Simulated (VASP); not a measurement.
# Cd2S (P3m1) in VASP: notebook

The runs below take Cd2S through single point, with PBEsol.

Everything below comes from runs of VASP 6.6.1. Logs are shortened: lines on timing, memory, paths and dates and some standing lists are left out, and cuts for length are marked.

## 1. The cell of the first run

Symmetry: P3m1, No. 156, trigonal system. Conventional cell: a = 3.963 Å, b = 3.963 Å, c = 5.809 Å, α = 90.00°, β = 90.00°, γ = 120.00°. Within 3.4 Å of Cd (site symmetry 3m) lie 3 S at 2.60 Å and 3 Cd at 3.08 Å. Within 3.3 Å of Cd (site symmetry 3m) lie 2 S at 2.52 to 3.29 Å and 3 Cd at 3.08 Å. S (site symmetry 3m) has 5 Cd at 2.52 to 3.29 Å within 3.3 Å.

## 2. Single point, PBEsol

Contents of INCAR:

```
PREC = Accurate
ENCUT = 500
EDIFF = 1E-6
ISMEAR = 1
SIGMA = 0.15
LREAL = False
LASPH = True
NELM = 120
ALGO = Normal
ISIF = 2
LWAVE = False
LCHARG = False
GGA = PS
NBANDS = 22
GGA_COMPAT = False
```

Contents of KPOINTS:

```
Automatic mesh
0
Gamma
  8 8 5
```

Contents of POSCAR:

```
Cd2S
1.0
    3.9626700000      0.0000000000      0.0000000000
   -1.9813350000      3.4317730000      0.0000000000
    0.0000000000      0.0000000000      5.8091920000
Cd S
2 1
Direct
    0.6666666667      0.3333333333      0.5787350000
    0.3333333333      0.6666666667      0.9327170000
    0.3333333333      0.6666666667      0.3657050000
```

Potentials or basis: VASP PAW PBE potentials, release 64 (Cd, S).

Launch:

```sh
cat potpaw_PBE.64/Cd/POTCAR potpaw_PBE.64/S/POTCAR > POTCAR
mpirun -np 1 vasp_std > vasp.out
```

OUTCAR:

```text
PREC = Accurate
   ENCUT = 500
   EDIFF = 1E-6
   ISMEAR = 1
   LREAL = False
   LASPH = True
   NELM = 120
   ISIF = 2
   GGA = PS

 ion  position               nearest neighbor table
   1  0.667  0.333  0.579-   3 2.60   3 2.60   3 2.60   2 3.08   2 3.08   2 3.08
   2  0.333  0.667  0.933-   3 2.52   1 3.08   1 3.08   1 3.08
   3  0.333  0.667  0.366-   2 2.52   1 2.60   1 2.60   1 2.60

  LATTYP: Found a hexagonal cell.
 ALAT       =     3.9626700000
 C/A-ratio  =     1.4659792514

  Lattice vectors:

 A1 = (   3.9626700000,   0.0000000000,   0.0000000000)
 A2 = (  -1.9813350000,   3.4317730000,   0.0000000000)
 A3 = (   0.0000000000,   0.0000000000,   5.8091920000)

Analysis of symmetry for initial positions (statically):
=====================================================================
 Subroutine PRICEL returns:
 Original cell was already a primitive cell.

 Routine SETGRP: Setting up the symmetry group for a
 hexagonal supercell.

 Subroutine GETGRP returns: Found  6 space group operations
 (whereof  6 operations were pure point group operations)
 out of a pool of 24 trial point group operations.

The static configuration has the point symmetry C_3v.

Analysis of symmetry for dynamics (positions and initial velocities):
=====================================================================
 Subroutine PRICEL returns:
 Original cell was already a primitive cell.

 Routine SETGRP: Setting up the symmetry group for a
 hexagonal supercell.

 Subroutine GETGRP returns: Found  6 space group operations
 (whereof  6 operations were pure point group operations)
 out of a pool of 24 trial point group operations.

The dynamic configuration has the point symmetry C_3v.

 Subroutine INISYM returns: Found  6 space group operations
 (whereof  6 operations are pure point group operations),
 and found     1 'primitive' translations

----------------------------------------------------------------------------------------

                                     Primitive cell

  volume of cell :      78.9991

  direct lattice vectors                    reciprocal lattice vectors
     3.962670000  0.000000000  0.000000000     0.252355104  0.145697282  0.000000000
    -1.981335000  3.431773000  0.000000000     0.000000000  0.291394565  0.000000000
     0.000000000  0.000000000  5.809192000     0.000000000  0.000000000  0.172140979

  length of vectors
     3.962670000  3.962670098  5.809192000     0.291394572  0.291394565  0.172140979

  position of ions in fractional coordinates (direct lattice)
     0.666666667  0.333333333  0.578735000
     0.333333333  0.666666667  0.932717000
     0.333333333  0.666666667  0.365705000

  ion indices of the primitive-cell ions
   primitive index   ion index
                 1           1
                 2           2
                 3           3

----------------------------------------------------------------------------------------

 KPOINTS: Automatic mesh

Automatic generation of k-mesh.
 Grid dimensions read from file:
 generate k-points for:    8    8    5

 Generating k-lattice:

  Cartesian coordinates                     Fractional coordinates (reciprocal lattice)
     0.031544388  0.018212160  0.000000000     0.125000000  0.000000000  0.000000000
     0.000000000  0.036424321  0.000000000     0.000000000  0.125000000  0.000000000
     0.000000000  0.000000000  0.034428196     0.000000000  0.000000000  0.200000000

  Length of vectors
     0.036424322  0.036424321  0.034428196

  Shift w.r.t. Gamma in fractional coordinates (k-lattice)
     0.000000000  0.000000000  0.000000000

 Subroutine IBZKPT returns following result:
 ===========================================

 Found     40 irreducible k-points:

 Following reciprocal coordinates:
            Coordinates               Weight
  0.000000  0.000000  0.000000      1.000000
  0.125000 -0.000000  0.000000      6.000000
  0.250000 -0.000000  0.000000      6.000000
  0.375000 -0.000000  0.000000      6.000000
  0.500000 -0.000000  0.000000      3.000000
  0.125000  0.125000  0.000000      6.000000
[... 16 lines left out ...]
 -0.125000  0.500000  0.200000     12.000000
  0.250000  0.250000  0.200000     12.000000
 [... further k-points ...]
   k-points           NKPTS =     40   k-points in BZ     NKDIM =     40   number of bands    NBANDS=     22
   number of dos      NEDOS =    301   number of ions     NIONS =      3
   total plane-waves  NPLWV =  37800
   dimension x,y,z NGX =    30 NGY =   30 NGZ =   42
   dimension x,y,z NGXF=    60 NGYF=   60 NGZF=   84
   ions per type =               2   1
   NGX,Y,Z   is equivalent  to a cutoff of  12.59, 12.59, 12.02 a.u.
   NGXF,Y,Z  is equivalent  to a cutoff of  25.17, 25.17, 24.04 a.u.
 SYSTEM =  unknown system
   PREC   = accura    normal or accurate (medium, high low for compatibility)
   ISTART =      0    job   : 0-new  1-cont  2-samecut
   ICHARG =      2    charge: 1-file 2-atom 10-const
   ISPIN  =      1    spin polarized calculation?
   LNONCOLLINEAR =      F non collinear calculations
   LSORBIT =      F    spin-orbit coupling
   LASPH  =      T    aspherical Exc in radial PAW
   ENCUT  =  500.0 eV  36.75 Ry    6.06 a.u.   7.22  7.22 10.59*2*pi/ulx,y,z
   NELM   =    120;   NELMIN=  2; NELMDL= -5     # of ELM steps
   EDIFF  = 0.1E-05   stopping-criterion for ELM
   LREAL  =      F    real-space projection
   EDIFFG = 0.1E-04   stopping-criterion for IOM
   NSW    =      0    number of steps for IOM
   IBRION =     -1    ionic relax: 0-MD 1-quasi-New 2-CG
   NFREE  =      0    steps in history (QN), initial steepest desc. (CG)
   ISIF   =      2    stress and relaxation
   ISYM   =      2    0-nonsym 1-usesym 2-fastsym
   POTIM  = 0.5000    time-step for ionic-motion
   TEBEG  =    0.0;   TEEND  =   0.0 temperature during run
   PSTRESS=    0.0 pullay stress
   NELECT =      30.0000    total number of electrons
   NUPDOWN=      -1.0000    fix difference up-down
   EMIN   =  10.00;   EMAX   =-10.00  energy-range for DOS
   EFERMI =   0.00;   METHOD = LEGACY
   ISMEAR =     1;   SIGMA  =   0.15  broadening in eV -4-tet -1-fermi 0-gaus
   EFERMI_NEDOS =   21; number of points for ismear=-14 and -15
   IALGO  =     38    algorithm
   IMIX   =      4    mixing-type and parameters
     AMIX     =   0.40;   BMIX     =  1.00
     AMIX_MAG =   1.60;   BMIX_MAG =  1.00
  volume/ion in A,a.u.               =      26.33       177.70
  Fermi-wavevector in a.u.,A,eV,Ry     =   1.185517  2.240303 19.122322  1.405451
  Thomas-Fermi vector in A             =   2.321709
   LORBIT       =      0    0 simple, 1 ext, 2 COOP (PROOUT), +10 PAW based schemes
   GGA     = PS    functional components
   LHFCALC =     F    Hartree Fock is set to
   AEXX    =    0.0000 exact exchange contribution
   IVDW    =     0    specifies the selected vdW correction
   LEPSILON=     F    determine dielectric tensor
   LRPA    =     F    only Hartree local field effects (RPA)
 non-spin polarized calculation
 Methfessel and Paxton  Order N= 1 SIGMA  =   0.15
  energy-cutoff  :      500.00
  volume of cell :       79.00
 maximum number of plane-waves:      2019
 NGX is ok and might be reduce to    30

 number of electron      29.9999984 magnetization

 Free energy of the ion-electron system (eV)
  ---------------------------------------------------
  ext. energy  EPLUGINS =         0.00000000
  ---------------------------------------------------
  free energy    TOTEN  =        -7.26256902 eV

  energy without entropy =       -7.26284330  energy(sigma->0) =       -7.26266045

 E-fermi :   1.2990     XC(G=0):  -9.4938

 val. band max:        1.1843035053   @ k =   0.3750   0.2500   0.2000
 cond. band min:       1.4072758513   @ k =   0.5000  -0.0000   0.2000
 fundamental gap:      0.2229723460
 Fermi energy:         1.2990480879

 k-point     1 :       0.0000    0.0000    0.0000
  band No.  band energies     occupation
      1     -11.4067      2.00000
      2      -7.0942      2.00000
      3      -7.0942      2.00000
      4      -7.0077      2.00000
      5      -7.0077      2.00000
      6      -6.9220      2.00000
[... 14 lines left out ...]
     21       9.5052      0.00000
     22      11.1139      0.00000

 k-point     2 :       0.1250   -0.0000    0.0000
  band No.  band energies     occupation
      1     -11.3538      2.00000
      2      -7.1014      2.00000
      3      -7.0922      2.00000
      4      -7.0055      2.00000
      5      -6.9739      2.00000
      6      -6.8771      2.00000
[... 14 lines left out ...]
     21       9.5251      0.00000
     22      10.8546      0.00000

 k-point     3 :       0.2500   -0.0000    0.0000
  band No.  band energies     occupation
      1     -11.2245      2.00000
      2      -7.1064      2.00000
      3      -7.0958      2.00000
      4      -6.9973      2.00000
      5      -6.8880      2.00000
      6      -6.8419      2.00000
[... 14 lines left out ...]
     21       9.4625      0.00000
     22       9.8523      0.00000

 k-point     4 :       0.3750   -0.0000    0.0000
  band No.  band energies     occupation
      1     -11.0934      2.00000
      2      -7.1088      2.00000
      3      -7.0922      2.00000
      4      -7.0021      2.00000
      5      -6.8434      2.00000
      6      -6.7881      2.00000
[... 14 lines left out ...]
     21       9.1586      0.00000
     22       9.7539      0.00000

 k-point     5 :       0.5000   -0.0000    0.0000
  band No.  band energies     occupation
      1     -11.0388      2.00000
      2      -7.1161      2.00000
      3      -7.0692      2.00000
      4      -7.0225      2.00000
      5      -6.8388      2.00000
      6      -6.7861      2.00000
[... 417 lines left out ...]
 k-point    22 :       0.3750    0.1250    0.2000
  band No.  band energies     occupation
      1     -11.0062      2.00000
      2      -7.1412      2.00000
      3      -7.1084      2.00000
      4      -6.9793      2.00000
      5      -6.9298      2.00000
      6      -6.7831      2.00000
[... 14 lines left out ...]
     21       9.0646      0.00000
     22      10.1920      0.00000

 k-point    23 :      -0.1250    0.5000    0.2000
  band No.  band energies     occupation
      1     -11.0061      2.00000
      2      -7.1352      2.00000
      3      -7.1044      2.00000
      4      -6.9893      2.00000
      5      -6.9252      2.00000
      6      -6.7674      2.00000
[... 14 lines left out ...]
     21       9.1057      0.00000
     22      10.2506      0.00000

 k-point    24 :       0.2500    0.2500    0.2000
  band No.  band energies     occupation
      1     -11.0070      2.00000
      2      -7.1557      2.00000
      3      -7.0913      2.00000
      4      -6.9559      2.00000
      5      -6.9318      2.00000
      6      -6.8075      2.00000
[... 14 lines left out ...]
     21       8.7600      0.00000
     22       9.6307      0.00000

 [... further k-points ...]
[... 5 lines left out ...]
  --------------------------------------------------------------------------------------
  -------------------------------------------------------------------------------------
  Total       -1.2332217     -1.2332217     -1.5817927      0.0000000     -0.0000000      0.0000000
  in kB      -25.0109126    -25.0109143    -32.0802666      0.0000000     -0.0000000      0.0000000
  external PRESSURE =     -27.3673645 kB  Pullay stress =       0.0000000 kB

 VOLUME and BASIS-vectors are now :
 -----------------------------------------------------------------------------
  energy-cutoff  :      500.00
  volume of cell :       79.00
      direct lattice vectors                 reciprocal lattice vectors
     3.962670000  0.000000000  0.000000000     0.252355104  0.145697282  0.000000000
    -1.981335000  3.431773000  0.000000000     0.000000000  0.291394565  0.000000000
     0.000000000  0.000000000  5.809192000     0.000000000  0.000000000  0.172140979

 POSITION                                       TOTAL-FORCE (eV/Angst)
 -----------------------------------------------------------------------------------
      1.98134      1.14392      3.36198        -0.000000      0.000000     -0.118251
     -0.00000      2.28785      5.41833         0.000000     -0.000000      0.006344
     -0.00000      2.28785      2.12445         0.000000     -0.000000      0.111907
 -----------------------------------------------------------------------------------
    total drift:                                0.000000     -0.000001     -0.000050

  FREE ENERGIE OF THE ION-ELECTRON SYSTEM (eV)
  ---------------------------------------------------
  free  energy   TOTEN  =        -7.2625690230 eV

  energy  without entropy=       -7.2628432961  energy(sigma->0) =       -7.26266045
```

Run time: 76 s. Hardware: 1 thread of Intel Xeon (Emerald Rapids), shared host; peak memory 0.21 GiB.

Results:

```yaml
Free_energy: -7.2626 eV
Pressure: -2.7 GPa
Largest_force: 0.118 eV/Å
Band_gap_on_the_k_mesh: 0.22 eV (least direct gap 0.56 eV)
```

Forces in eV/Å, atoms in the order of the input:
```
Cd   0.000  0.000 -0.118
Cd   0.000  0.000  0.006
S    0.000  0.000  0.112
```

Caveat: the PAW data sets were made with another functional, which shifts forces and pressure a little.

## 3. Single point, PBEsol

Contents of INCAR:

```
SYSTEM = Cd2S
PREC     = Accurate       ! precision mode
ENCUT    = 500            ! plane-wave cutoff, eV
EDIFF    = 1E-6           ! SCF threshold, eV
ISMEAR   = 1              ! smearing method
SIGMA    = 0.15           ! smearing width, eV
LREAL    = .False.        ! projectors in reciprocal space
LASPH    = .True.         ! aspherical terms in the spheres
NELM     = 120            ! most SCF steps
ALGO     = Normal         ! electronic algorithm
ISIF     = 2              ! what is computed and relaxed
LWAVE    = .False.        ! write WAVECAR
LCHARG   = .False.        ! write CHGCAR
GGA      = PS             ! functional
NBANDS   = 22             ! bands
GGA_COMPAT= .False.
```

Contents of KPOINTS:

```
regular mesh
0
Gamma
  8 8 5
  0 0 0
```

POSCAR is that of step 2.

Potentials or basis: VASP PAW PBE potentials, release 64 (Cd, S).

Launch:

```sh
cat potpaw_PBE.64/Cd/POTCAR potpaw_PBE.64/S/POTCAR > POTCAR
mpirun -np 1 vasp_std > vasp.out
```

Wall time 37 s (1 thread of Intel Xeon (Emerald Rapids), shared host); peak memory 0.21 GiB.

It converged, with:

- Free energy: -7.2626 eV
- Pressure: -2.7 GPa
- Largest force: 0.118 eV/Å
- Band gap on the k mesh: 0.22 eV (least direct gap 0.56 eV)

Forces on the atoms (eV/Å):
```
Cd   0.000  0.000 -0.118
Cd   0.000  0.000  0.006
S    0.000  0.000  0.112
```

Stress tensor (GPa, compression positive):
```
-2.50  0.00  0.00
 0.00 -2.50  0.00
 0.00  0.00 -3.21
```

Levels at points of the mesh, in eV from the valence-band top:
```
           k point  band 11  band 12  band 13  band 14  band 15  band 16  band 17  band 18  band 19  band 20
(0.00, 0.00, 0.00)    -7.55    -4.44    -3.66    -0.65    -0.65     3.17     5.04     6.81     6.81     8.32
(0.50, 0.00, 0.00)    -7.39    -4.43    -2.95    -1.53    -1.22     0.60     3.15     4.69     5.84     7.42
```

Caveat: the PAW data sets were made with another functional, which shifts forces and pressure a little. A k mesh can miss the band edges.
